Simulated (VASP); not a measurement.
Crystal: InGaSe.

```
CELL_PARAMETERS angstrom
3.49382 0.00000 0.00000
-1.74691 3.02574 0.00000
0.00000 0.00000 6.51271
ATOMIC_POSITIONS crystal
In 0.33333 0.66667 0.24550
Ga 0.00000 0.00000 0.01060
Se 0.66667 0.33333 0.74391
```

The cell was generated, and may not be a known phase.

```yaml
Program: VASP 6.6.1
Task: relaxation of cell and atoms
Functional: PBE
Potentials_or_basis: VASP PAW PBE potentials, release 64 (In_d, Ga_d, Se)
Cutoff: 500 eV
k_mesh: 5 × 5 × 2
Occupations: gaussian, width 0.15 eV
Spin: no spin polarisation
```

At the start: pressure 10.9 GPa; volume 22.95 Å³/atom.

Q: How do energy, volume and symmetry change on relaxing?

A: Over 18 steps the energy falls by 636.6 meV/atom and the volume is 25.56 Å³/atom (+11.4 %); space group P3m1 (No. 156, to 0.1 Å) before and after.

The path:
```
step  energy change (eV)  largest force (eV/Å)  pressure (GPa)  volume (Å³)
   1              0.0000                4.1644           10.94        68.85
   2             -1.4221                1.7393           -2.02        85.52
   3             -1.4774                1.2693           -3.34        90.34
   4             -1.6665                0.5334           -0.86        84.22
   5             -1.6707                0.5677           -0.30        83.20
   6             -1.7036                0.5559           -0.10        81.89
   7             -1.7757                0.5345            0.79        78.04
   8             -1.7718                0.7422            3.84        70.69
   9             -1.8025                0.5709            1.59        75.14
  10             -1.8350                0.3266            0.62        76.08
  11             -1.8575                0.1906           -0.93        78.17
  12             -1.8798                0.0611           -0.53        77.57
  13             -1.8947                0.1507            0.30        76.68
  14             -1.9009                0.1160            0.02        77.22
  15             -1.9051                0.0837           -0.43        78.07
  16             -1.9083                0.0905           -0.03        77.09
  17             -1.9086                0.0928            0.14        76.69
  18             -1.9097                0.0292           -0.01        76.69
```

Final structure:
```cif
data_structure
_symmetry_space_group_name_H-M 'P 1'
_symmetry_Int_Tables_number 1
_cell_length_a 3.9214
_cell_length_b 3.9214
_cell_length_c 5.7590
_cell_angle_alpha 90.000
_cell_angle_beta 90.000
_cell_angle_gamma 120.000
_cell_volume 76.69
loop_
_atom_site_label
_atom_site_type_symbol
_atom_site_fract_x
_atom_site_fract_y
_atom_site_fract_z
_atom_site_occupancy
In1 In 0.33333 0.66667 0.34547 1
Ga1 Ga 0.00000 0.00000 0.95632 1
Se1 Se 0.66667 0.33333 0.69821 1
```

Caveat: the k points lie up to 0.55 Å⁻¹ apart in the final cell, too coarse for converged energies and pressures of a metal.

Cost: the PBE cell relaxation behind this (3 atoms in its input) needed 3.4 min of wall time on one MPI rank of Intel Xeon (Emerald Rapids). Launch command: `mpirun -np 1 vasp_std > vasp.out`. The host was shared with other jobs, which can slow a run.
